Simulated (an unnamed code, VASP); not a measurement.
## Nb: VASP beside the unnamed code

```xyz
1
Lattice="0.0000 1.9903 2.3883 1.9903 0.0000 2.3883 1.9903 1.9903 0.0000" Properties=species:S:1:pos:R:3 pbc="T T T"
Nb    0.0000    0.0000    0.0000
```

Alike in both runs: task single point; functional PBEsol; k mesh 22 × 22 × 22; occupations gaussian, width 0.15 eV; no spin polarisation.

```csv
,VASP,unnamed code
version,VASP 6.6.1,unnamed code
potentials or method,"VASP PAW PBE potentials, release 64 (Nb_sv)","scalar-relativistic, plane waves, PAW"
plane-wave cutoff (eV),520,420
valence electrons in the cell,13,13
```

|  | VASP | unnamed code | unnamed code less VASP |
| --- | --- | --- | --- |
| gap on the k mesh at the Fermi level (eV) | none | none | - |
| pressure (GPa) | -9.6 | -9.3 | +0.27 |
| traceless stress, the component that is largest in VASP (GPa) | 5.94 | 5.99 | +0.048 |

VASP's potentials were made for PBE, not for PBEsol. A gap of «none» marks a metal or a gap that the smearing closes. With one functional, cell and mesh, what is left measures potentials, basis and numerics.

How long it took:

|  | VASP | unnamed code |
| --- | --- | --- |
| wall time | not given | 10 s |
| run on | 1 core | 1 thread |
| processor | Intel Xeon Platinum 8488C (Sapphire Rapids) | Arm Neoverse V1 |
| launch command | `mpirun -np 1 vasp_std > vasp.out` | `dft run input.yaml --threads 1 --pin off --max-ram 2560MiB --backend cpu --events-out ev --progress --plain --runs-dir out` |

Each run was timed once on a shared host, so it is rough. A time includes anything else that the run computed. The unnamed code was a development build. These times show the scale of the cost.
